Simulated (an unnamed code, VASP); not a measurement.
## AlO2 in VASP and in the unnamed code

The input INCAR:

```
ALGO = Normal ; EDIFF = 1E-7
EDIFFG = -0.04 ; ENCUT = 1340
GGA = PE ; GGA_COMPAT = F
IBRION = 2 ; ISIF = 3
ISMEAR = 0 ; LASPH = T
LCHARG = F ; LREAL = F
LWAVE = F ; NELM = 120
NELMIN = 4 ; NSW = 90
PREC = Accurate ; SIGMA = 0.1
```

Contents of KPOINTS:

```
k-points
0
Gamma
  8 4 4
```

POSCAR

```
AlO2
1.0
    2.1425932700      0.0000000000      0.0000000000
    0.0000000000      4.0714096200      0.0000000000
    0.0000000000      0.0000000000      4.6414253600
Al O
1 2
Direct
    0.5000000000      0.0000000000      0.5000000000
    0.5000000000      0.0000000000      0.8376513100
    0.5000000000      0.0000000000      0.1623486900
```

Input for the unnamed code:

```yaml
crystal:
  lattice:
    - [2.14259327, 0.0, 0.0]
    - [0.0, 4.07140962, 0.0]
    - [0.0, 0.0, 4.64142536]
  atoms:
    - { symbol: Al, position: [0.5, 0.0, 0.5] }
    - { symbol: O, position: [0.5, 0.0, 0.83765131] }
    - { symbol: O, position: [0.5, 0.0, 0.16234869] }
basis:
  ecutwfc: 420
kpoints:
  mp_grid: { grid: [8, 4, 4] }
hamiltonian:
  xc: pbe
scf:
  occupations: { method: gaussian, width: 0.1 }
  lower_state_search: "off"
output:
  forces: true
  stress: true
  eigenvalues: true
relax:
  adjacent_minimum: "off"
  f_tol: 0.04
  max_steps: 70
  cell: { stress_tol: 0.4 }
```

Alike in both runs: task relaxation of cell and atoms; functional PBE; k mesh 8 × 4 × 4; occupations gaussian, width 0.1 eV; no spin polarisation.

|  | VASP | unnamed code |
| --- | --- | --- |
| version | VASP 6.6.1 | unnamed code |
| potentials or method | VASP PAW PBE potentials, release 64 (Al, O_h) | scalar-relativistic, plane waves, PAW |
| plane-wave cutoff (eV) | 1340 | 420 |
| valence electrons in the cell | 15 | 15 |

```tsv
	VASP	unnamed code	unnamed code less VASP
gap on the k mesh at the Fermi level, each at its own relaxed structure (eV)	none	none	-
relaxed volume (Å³/atom)	14.98	15.44	+0.464
relaxed length of the cell vector where the two differ most in proportion (Å)	2.994	3.136	+0.1427
```

A gap of «none» marks a metal or a gap that the smearing closes.

The k mesh is coarse, so the values compare programs but aren't converged.

Run times:

- unnamed code: 24 s of wall time on 1 thread of an Intel Xeon Platinum 8375C (Ice Lake), started by `dft run input.yaml --threads 1 --pin off --max-ram 2560MiB --backend cpu --events-out ev --progress --plain --runs-dir out`.

Each time is that of a single run on a host shared with other jobs, which can slow it. The unnamed code's time covers its whole relaxation, of 23 steps. The unnamed code was a development build.
